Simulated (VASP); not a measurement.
## ScZn: relaxation of cell and atoms with LDA

The system is ScZn.

```
CELL_PARAMETERS angstrom
3.35179 0.00000 0.00000
0.00000 3.35179 0.00000
0.00000 0.00000 3.35179
ATOMIC_POSITIONS crystal
Sc 0.00000 0.00000 0.00000
Zn 0.50000 0.50000 0.50000
```

- Program: VASP 6.6.1
- Task: relaxation of cell and atoms
- Functional: LDA
- Potentials or basis: VASP PAW LDA potentials, release 64 (Sc_sv, Zn)
- Cutoff: 500 eV
- k mesh: 12 × 12 × 12
- Occupations: gaussian, width 0.1 eV
- Spin: no spin polarisation
- Dipole correction: no
- Further INCAR settings: ALGO = Normal; EDIFF = 1e-07; IBRION = 2; EDIFFG = -0.005; NSW = 70; ISIF = 3

| Quantity | Value |
| --- | --- |
| Relaxed volume | 17.34 Å³/atom |
| Relaxed cell | a = 3.261 Å, b = 3.261 Å, c = 3.261 Å, α = 90.00°, β = 90.00°, γ = 90.00° |
| Space group after relaxing (to 0.1 Å) | Pm-3m (No. 221) |
| Energy gained by relaxing | 31.5 meV/atom |
| Ionic steps | 3 |
| Pressure after relaxing | 0.0 GPa |
| Band gap on the k mesh | zero (an odd number of electrons rules out a gap without spin polarisation) |

The path:
| step | energy change (eV) | largest force (eV/Å) | pressure (GPa) | volume (Å³) |
| --- | --- | --- | --- | --- |
| 1 | 0.0000 | 0.0000 | -6.32 | 37.66 |
| 2 | -0.0554 | 0.0000 | 2.66 | 33.75 |
| 3 | -0.0629 | 0.0000 | -0.01 | 34.68 |

Final structure:
```cif
data_structure
_symmetry_space_group_name_H-M 'P 1'
_symmetry_Int_Tables_number 1
_cell_length_a 3.2612
_cell_length_b 3.2612
_cell_length_c 3.2612
_cell_angle_alpha 90.000
_cell_angle_beta 90.000
_cell_angle_gamma 90.000
_cell_volume 34.68
loop_
_atom_site_label
_atom_site_type_symbol
_atom_site_fract_x
_atom_site_fract_y
_atom_site_fract_z
_atom_site_occupancy
Sc1 Sc 0.00000 0.00000 0.00000 1
Zn1 Zn 0.50000 0.50000 0.50000 1
```

Levels at points of the mesh, in eV from the Fermi level:
```tsv
k point	band 10	band 11	band 12	band 13	band 14	band 15
(0.00, 0.00, 0.00)	-7.04	0.07	0.07	3.16	3.16	3.16
(0.50, 0.00, 0.00)	-4.44	-3.72	0.34	1.26	1.26	3.18
(0.50, 0.50, 0.00)	-3.70	-0.49	-0.49	0.31	2.28	2.28
(0.50, 0.50, 0.50)	-1.85	-1.85	-1.85	1.01	4.02	4.02
```

Wall time 91 s on 1 thread of Intel Xeon 8481C, on a shared host, peak memory 0.17 GiB.

LDA usually gives volumes a few per cent too small. Zero-point motion and thermal expansion aren't in these numbers.
